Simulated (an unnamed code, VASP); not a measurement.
**One calculation of B3N2, two programs**

Contents of INCAR:

```
ALGO = Normal
EDIFF = 1E-6
EDIFFG = -0.04
ENCUT = 600
GGA = PE
IBRION = 2
ISIF = 3
ISMEAR = 0
LASPH = True
LCHARG = False
LREAL = False
LWAVE = False
NELM = 100
NSW = 90
PREC = Accurate
SIGMA = 0.1
```

The input KPOINTS:

```
k-points
0
Gamma
  6 6 4
```

The input POSCAR:

```
B3N2
1.0
    3.5825574500      0.0000000000      0.0000000000
   -1.7912787300      3.1025857600      0.0000000000
    0.0000000000      0.0000000000      4.1200296700
B N
3 2
Direct
    0.5340607000      0.4659393000      0.9258215200
    0.5340607000      0.0681214000      0.9258215200
    0.9318786000      0.4659393000      0.9258215200
    0.3333333300      0.6666666700      0.2208499200
    0.0000000000      0.0000000000      0.7776070600
```

Input for the unnamed code:

```yaml
crystal:
  lattice:
    - [3.58255745, 0.0, 0.0]
    - [-1.79127873, 3.10258576, 0.0]
    - [0.0, 0.0, 4.12002967]
  atoms:
    - { symbol: B, position: [0.5340607, 0.4659393, 0.92582152] }
    - { symbol: B, position: [0.5340607, 0.0681214, 0.92582152] }
    - { symbol: B, position: [0.9318786, 0.4659393, 0.92582152] }
    - { symbol: "N", position: [0.33333333, 0.66666667, 0.22084992] }
    - { symbol: "N", position: [0.0, 0.0, 0.77760706] }
basis:
  ecutwfc: 420
kpoints:
  mp_grid: { grid: [6, 6, 4] }
hamiltonian:
  xc: pbe
scf:
  occupations: { method: gaussian, width: 0.1 }
  lower_state_search: "off"
output:
  forces: true
  stress: true
  eigenvalues: true
relax:
  adjacent_minimum: "off"
  f_tol: 0.04
  max_steps: 70
  cell: { stress_tol: 0.4 }
```

Alike in both runs: task relaxation of cell and atoms; functional PBE; k mesh 6 × 6 × 4; occupations gaussian, width 0.1 eV; no spin polarisation.

```csv
,VASP,unnamed code
version,VASP 6.6.1,unnamed code
potentials or method,"VASP PAW PBE potentials, release 64 (B, N), cutoff 600 eV","scalar-relativistic, plane waves, PAW"
valence electrons in the cell,19,19
```

|  | VASP | unnamed code | unnamed code less VASP |
| --- | --- | --- | --- |
| gap on the k mesh at the Fermi level, each at its own relaxed structure (eV) | none | none | - |
| relaxed volume (Å³/atom) | 10.64 | 10.52 | -0.123 |
| relaxed cell length with the largest relative difference (Å) | 4.774 | 4.430 | -0.3438 |

A gap of «none» marks a metal or a gap that the smearing closes. One of these differences is far larger than is usual between the two programs; its cause wasn't traced.

The k mesh is coarse, so the values compare programs but aren't converged. Noted on VASP's run: the volume moved by over 15 %.

Cost of the runs:

- unnamed code: 53 s of wall time on 1 thread of an Intel Xeon at 2.5 GHz (Skylake/Cascade Lake), started by `dft run input.yaml --threads 1 --pin off --max-ram 2560MiB --backend cpu --events-out ev --progress --plain --runs-dir out`.

Each run was timed once on a shared host, so it is rough. The unnamed code's time covers its whole relaxation, of 11 steps. The unnamed code was a development build.
